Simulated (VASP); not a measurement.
Crystal: ZrO2.

```
CELL_PARAMETERS angstrom
0.00000 2.54507 2.54507
2.54507 0.00000 2.54507
2.54507 2.54507 0.00000
ATOMIC_POSITIONS crystal
Zr 0.00000 0.00000 0.00000
O 0.75000 0.75000 0.75000
O 0.25000 0.25000 0.25000
```

Base run:

```yaml
Program: VASP 6.6.1
Functional: PBEsol
Potentials_or_basis: VASP PAW PBE potentials, release 64 (Zr_sv, O)
Cutoff: 600 eV
k_mesh: 9 × 9 × 9
Occupations: fermi-dirac, width 0.05 eV
Spin: no spin polarisation
```

Its results: band gap on the k mesh 3.33 eV (least direct gap 3.82 eV); pressure -3.6 GPa.

Task: The run is repeated on the same cell with these changes: functional from PBEsol to PBE; occupations from fermi-dirac, width 0.05 eV to gaussian, width 0.012 eV. What comes out?

Result: Band gap on the k mesh 3.40 eV (least direct gap 3.88 eV); pressure 3.8 GPa.

Caveats: an odd mesh through Γ misses points on the zone boundary, where band edges can lie; the cell stands under tension (at least some runs); the PAW data sets were made with another functional, which shifts forces and pressure a little (at least some runs); the cell stands under pressure (at least some runs).

Wall times with 3 atoms in the input: PBE single point, 50 s on one MPI rank of Intel Xeon Platinum 8175M (Skylake/Cascade Lake); PBEsol single point, 57 s on one MPI rank of AMD EPYC 7R43 (Zen 3). Launch command: `mpirun -np 1 vasp_std > vasp.out`. Each time covers all that its run computed. The hosts were shared with other jobs.
